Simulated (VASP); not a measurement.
A run of VASP 6.6.1 is set up as follows.

Contents of INCAR:

```
PREC = Accurate
ENCUT = 520
EDIFF = 1E-6
ISMEAR = -1
SIGMA = 0.05
LREAL = False
LASPH = True
NELM = 150
ALGO = Normal
ISIF = 2
LWAVE = False
LCHARG = True
ISPIN = 2
MAGMOM = 1
LORBIT = 11
LMAXMIX = 4
GGA = PE
LELF = True
LVHAR = True
NBANDS = 16
```

Contents of KPOINTS:

```
Automatic mesh
0
Gamma
  15 15 15
```

Contents of POSCAR:

```
Ti
1.0
    0.0000000000      2.0280969529      2.0280969529
    2.0280969529      0.0000000000      2.0280969529
    2.0280969529      2.0280969529      0.0000000000
Ti
1
Direct
    0.0000000000      0.0000000000      0.0000000000
```

Potentials or basis: VASP PAW PBE potentials, release 64 (Ti_sv).

Command:

```sh
$ cat potpaw_PBE.64/Ti_sv/POTCAR > POTCAR
$ mpirun -np 1 vasp_std > vasp.out
```

Question: What does it give for the net moment?

Answer: 0.00 μB per cell.

Question: Estimate the pressure.

Answer: 4.5 GPa.

Question: Estimate the band gap on the k mesh.

Answer: Zero (filled and empty bands overlap).

Caveat: the cell stands under pressure.

Time and hardware: the PBE single point behind this took 59 s of wall time on one MPI rank of Intel Xeon Platinum 8259CL (Skylake/Cascade Lake). The host was shared with other jobs.
